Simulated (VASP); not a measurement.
# Mg4HS4 (a cell with a defect) in VASP: a series of runs

Runs on Mg4HS4 (a cell with a defect). Level: PBE. Tasks: single point.

All numbers are computed with VASP 6.6.1; they aren't measurements. Logs are shortened: lines on timing, memory, paths and dates and some standing lists are left out, and cuts for length are marked.

### Step 1. The cell of the first run

The cell holds a defect, 9 atoms: a = 7.359 Å, b = 7.359 Å, c = 3.679 Å, α = 60.00°, β = 60.00°, γ = 60.00°.

### Step 2. Single point, PBE

Input file INCAR:

```
SYSTEM = Mg4HS4
ALGO = Normal
EDIFF = 1E-6
ENCUT = 520
GGA = PE
GGA_COMPAT = .FALSE.
ISIF = 2
ISMEAR = 0
LASPH = .TRUE.
LCHARG = .FALSE.
LREAL = .FALSE.
LWAVE = .FALSE.
NBANDS = 26
NELM = 120
PREC = Accurate
SIGMA = 0.05
```

Input file KPOINTS:

```
k-points
0
G
  3 3 3
  0 0 0
```

Input file POSCAR:

```
Mg4HS4
1.0
    0.0000000000      5.2033000000      5.2033000000
    5.2033000000      0.0000000000      5.2033000000
    2.6016500000      2.6016500000      0.0000000000
Mg S H
4 4 1
Direct
    0.0000000000      0.0000000000      0.0000000000
    0.0000000000      0.5000000000      0.0000000000
    0.5000000000      0.0000000000      0.0000000000
    0.5000000000      0.5000000000      0.0000000000
    0.2500000000      0.2500000000      0.5000000000
    0.2500000000      0.7500000000      0.5000000000
    0.7500000000      0.2500000000      0.5000000000
    0.7500000000      0.7500000000      0.5000000000
    0.1250253685      0.1250194108      0.2499554129
```

Potentials or basis: VASP PAW PBE potentials, release 64 (Mg, S, H).

Run with:

```sh
cat potpaw_PBE.64/Mg/POTCAR potpaw_PBE.64/S/POTCAR potpaw_PBE.64/H/POTCAR > POTCAR
mpirun -np 1 vasp_std > vasp.out
```

OUTCAR:

```text
SYSTEM = Mg4HS4
   EDIFF = 1E-6
   ENCUT = 520
   GGA = PE
   ISIF = 2
   ISMEAR = 0
   LASPH = .TRUE.
   LREAL = .FALSE.
   NELM = 120
   PREC = Accurate

 ion  position               nearest neighbor table
   1  0.000  0.000  0.000-   9 2.25   9 2.25   8 2.60   6 2.60   5 2.60   6 2.60   7 2.60   7 2.60

   2  0.000  0.500  0.000-   9 2.25   7 2.60   8 2.60   5 2.60   5 2.60   6 2.60   8 2.60
   3  0.500  0.000  0.000-   9 2.25   6 2.60   8 2.60   5 2.60   5 2.60   7 2.60   8 2.60
   4  0.500  0.500  0.000-   5 2.60   6 2.60   7 2.60   6 2.60   7 2.60   8 2.60
   5  0.250  0.250  0.500-   1 2.60   2 2.60   3 2.60   2 2.60   3 2.60   4 2.60
   6  0.250  0.750  0.500-   1 2.60   2 2.60   4 2.60   1 2.60   3 2.60   4 2.60
   7  0.750  0.250  0.500-   1 2.60   3 2.60   4 2.60   1 2.60   2 2.60   4 2.60
   8  0.750  0.750  0.500-   2 2.60   3 2.60   4 2.60   1 2.60   2 2.60   3 2.60
   9  0.125  0.125  0.250-   3 2.25   2 2.25   1 2.25   1 2.25

  LATTYP: Found a base centered orthorhombic cell.
 ALAT       =     7.3585774291
 B/A-ratio  =     1.4142135624
 C/A-ratio  =     0.5000000000

  Lattice vectors:

 A1 = (  -2.6016500000,   2.6016500000,  -5.2033000000)
 A2 = (  -2.6016500000,   2.6016500000,   5.2033000000)
 A3 = (   2.6016500000,   2.6016500000,   0.0000000000)

Analysis of symmetry for initial positions (statically):
=====================================================================
 Subroutine PRICEL returns:
 Original cell was already a primitive cell.

 Routine SETGRP: Setting up the symmetry group for a
 base centered orthorhombic supercell.

 Subroutine GETGRP returns: Found  4 space group operations
 (whereof  4 operations were pure point group operations)
 out of a pool of  8 trial point group operations.

The static configuration has the point symmetry C_2v.

Analysis of symmetry for dynamics (positions and initial velocities):
=====================================================================
 Subroutine PRICEL returns:
 Original cell was already a primitive cell.

 Routine SETGRP: Setting up the symmetry group for a
 base centered orthorhombic supercell.

 Subroutine GETGRP returns: Found  4 space group operations
 (whereof  4 operations were pure point group operations)
 out of a pool of  8 trial point group operations.

The dynamic configuration has the point symmetry C_2v.
[... 99 lines left out ...]
   NSW    =      0    number of steps for IOM
   IBRION =     -1    ionic relax: 0-MD 1-quasi-New 2-CG
   NFREE  =      0    steps in history (QN), initial steepest desc. (CG)
   ISIF   =      2    stress and relaxation
   ISYM   =      2    0-nonsym 1-usesym 2-fastsym
   POTIM  = 0.5000    time-step for ionic-motion
   TEBEG  =    0.0;   TEEND  =   0.0 temperature during run
   PSTRESS=    0.0 pullay stress
   NELECT =      33.0000    total number of electrons
   NUPDOWN=      -1.0000    fix difference up-down
   EMIN   =  10.00;   EMAX   =-10.00  energy-range for DOS
   EFERMI =   0.00;   METHOD = LEGACY
   ISMEAR =     0;   SIGMA  =   0.05  broadening in eV -4-tet -1-fermi 0-gaus
   EFERMI_NEDOS =   21; number of points for ismear=-14 and -15
   IALGO  =     38    algorithm
   IMIX   =      4    mixing-type and parameters
     AMIX     =   0.40;   BMIX     =  1.00
     AMIX_MAG =   1.60;   BMIX_MAG =  1.00
  volume/ion in A,a.u.               =      15.65       105.63
  Fermi-wavevector in a.u.,A,eV,Ry     =   1.009177  1.907068 13.856689  1.018438
  Thomas-Fermi vector in A             =   2.142089
   LORBIT       =      0    0 simple, 1 ext, 2 COOP (PROOUT), +10 PAW based schemes
   GGA     = PE    functional components
   LHFCALC =     F    Hartree Fock is set to
   AEXX    =    0.0000 exact exchange contribution
   IVDW    =     0    specifies the selected vdW correction
   LEPSILON=     F    determine dielectric tensor
   LRPA    =     F    only Hartree local field effects (RPA)
 non-spin polarized calculation
 Gauss-broadening in eV      SIGMA  =   0.05
  energy-cutoff  :      520.00
  volume of cell :      140.88
 maximum number of plane-waves:      3811
   NGX = 27   NGY = 27   NGZ = 13

 number of electron      32.9999999 magnetization

 Free energy of the ion-electron system (eV)
  ---------------------------------------------------
  ext. energy  EPLUGINS =         0.00000000
  ---------------------------------------------------
  free energy    TOTEN  =       -34.52318949 eV

  energy without entropy =      -34.51794638  energy(sigma->0) =      -34.52056793

 E-fermi :   5.8969     XC(G=0):  -9.8173

 val. band max:        5.8915605193   @ k =  -0.3333   0.0000   0.3333
 cond. band min:       5.9366189158   @ k =  -0.3333   0.3333   0.0000
 fundamental gap:      0.0450583965
 Fermi energy:         5.8968762614

 k-point     1 :       0.0000    0.0000    0.0000
  band No.  band energies     occupation
      1      -9.0096      2.00000
      2      -7.6362      2.00000
      3      -7.6179      2.00000
      4      -7.2251      2.00000
      5      -1.8196      2.00000
      6      -1.0538      2.00000
[... 221 lines left out ...]
     25      11.3184      0.00000
     26      11.8073      0.00000

------------------------ aborting loop because EDIFF is reached ----------------------------------------

  FORCE on cell =-STRESS in cart. coord.  units (eV):
  Direction    XX          YY          ZZ          XY          YZ          ZX
  --------------------------------------------------------------------------------------
  -------------------------------------------------------------------------------------
  Total        3.1082851      3.1082851      1.1933128      1.5194835      0.0000000     -0.0000000
  in kB       35.3504411     35.3504411     13.5715131     17.2810438      0.0000000     -0.0000000
  external PRESSURE =      28.0907984 kB  Pullay stress =       0.0000000 kB

 VOLUME and BASIS-vectors are now :
 -----------------------------------------------------------------------------
  energy-cutoff  :      520.00
  volume of cell :      140.88
      direct lattice vectors                 reciprocal lattice vectors
     0.000000000  5.203300000  5.203300000    -0.096092864  0.096092864  0.096092864
     5.203300000  0.000000000  5.203300000     0.096092864 -0.096092864  0.096092864
     2.601650000  2.601650000  0.000000000     0.192185728  0.192185728 -0.192185728

 POSITION                                       TOTAL-FORCE (eV/Angst)
 -----------------------------------------------------------------------------------
      0.00000      0.00000      0.00000         0.000000      0.000000      0.124116
      2.60165      0.00000      2.60165        -0.106651      0.106651     -0.028659
      0.00000      2.60165      2.60165         0.106651     -0.106651     -0.028659
      2.60165      2.60165      5.20330         0.000000      0.000000     -0.072763
      2.60165      2.60165      2.60165         0.000000      0.000000      0.123401
      5.20330      2.60165      5.20330        -0.203026      0.203026     -0.229675
      2.60165      5.20330      5.20330         0.203026     -0.203026     -0.229675
      5.20330      5.20330      7.80495         0.000000      0.000000     -0.003925
      1.30081      1.30084      1.30106         0.000000      0.000000      0.345839
 -----------------------------------------------------------------------------------
    total drift:                                0.000566     -0.000602     -0.000304

  FREE ENERGIE OF THE ION-ELECTRON SYSTEM (eV)
  ---------------------------------------------------
  free  energy   TOTEN  =       -34.5231894941 eV

  energy  without entropy=      -34.5179463756  energy(sigma->0) =      -34.52056793
```

Wall time 67 s (1 thread of Intel Xeon (Emerald Rapids), shared host); peak memory 0.28 GiB.

Results:

```
Free energy            : -34.5232 eV
Pressure               : 2.8 GPa
Largest force          : 0.368 eV/Å
Band gap on the k mesh : zero (an odd number of electrons rules out a gap without spin polarisation)
```

Forces in eV/Å, atoms in the order of the input:
```
Mg   0.000  0.000  0.124
Mg  -0.107  0.107 -0.029
Mg   0.107 -0.107 -0.029
Mg   0.000  0.000 -0.073
S    0.000  0.000  0.123
S   -0.203  0.203 -0.230
S    0.203 -0.203 -0.230
S    0.000  0.000 -0.004
H    0.000  0.000  0.346
```

Levels at points of the mesh, in eV from the Fermi level:
| k point | band 15 | band 16 | band 17 | band 18 | band 19 | band 20 |
| --- | --- | --- | --- | --- | --- | --- |
| (0.00, 0.00, 0.00) | -2.13 | -2.12 | -1.30 | 0.62 | 1.75 | 2.35 |

Caveat: the k points lie up to 0.57 Å⁻¹ apart, too coarse for converged energies and pressures of a metal; an odd number of electrons without spin polarisation forces a metal; a magnetic or distorted state may lie lower.

### Step 3. Single point, PBE

Input file INCAR:

```
SYSTEM = Mg4HS4
PREC = Accurate ; ENCUT = 520
EDIFF = 1E-6 ; ISMEAR = 0
SIGMA = 0.05 ; LREAL = .False.
LASPH = .True. ; NELM = 120
ALGO = Normal ; ISIF = 2
LWAVE = .False. ; LCHARG = .False.
GGA = PE ; NBANDS = 26
GGA_COMPAT = .False.
```

Input file KPOINTS:

```
regular mesh
0
Gamma
  3 3 3
  0 0 0
```

POSCAR, as its differences from that of step 2:

```diff
@@ -16,2 +16,2 @@
     0.7500000000      0.7500000000      0.5000000000
-    0.1250253685      0.1250194108      0.2499554129
+   -0.1250266177     -0.1250181616      0.7500447793
```

Potentials or basis: VASP PAW PBE potentials, release 64 (Mg, S, H).

Run with:

```sh
cat potpaw_PBE.64/Mg/POTCAR potpaw_PBE.64/S/POTCAR potpaw_PBE.64/H/POTCAR > POTCAR
mpirun -np 1 vasp_std > vasp.out
```

It took 29 s on 1 thread of Intel Xeon 8481C, shared host; peak memory 0.28 GiB.

It converged, with:

| Quantity | Value |
| --- | --- |
| Free energy | -34.5232 eV |
| Pressure | 2.8 GPa |
| Largest force | 0.368 eV/Å |
| Band gap on the k mesh | zero (an odd number of electrons rules out a gap without spin polarisation) |

Forces on the atoms (eV/Å):
```
Mg   0.000  0.000 -0.124
Mg   0.107 -0.107  0.029
Mg  -0.107  0.107  0.029
Mg   0.000  0.000  0.073
S    0.000  0.000  0.004
S   -0.203  0.203  0.230
S    0.203 -0.203  0.230
S    0.000  0.000 -0.124
H    0.000  0.000 -0.346
```

Stress tensor (GPa, compression positive):
```
3.54 1.73 0.00
1.73 3.54 0.00
0.00 0.00 1.36
```

Levels at points of the mesh, in eV from the Fermi level:
```csv
k point,band 14,band 15,band 16,band 17,band 18,band 19,band 20,band 21
"(0.00, 0.00, 0.00)",-2.13,-2.13,-2.12,-1.30,0.62,1.75,2.35,2.44
```

Caveat: the k points lie up to 0.57 Å⁻¹ apart, too coarse for converged energies and pressures of a metal; an odd number of electrons without spin polarisation forces a metal; a magnetic or distorted state may lie lower.

The gap in the log of VASP goes by the Fermi energy; the results here count the filled bands.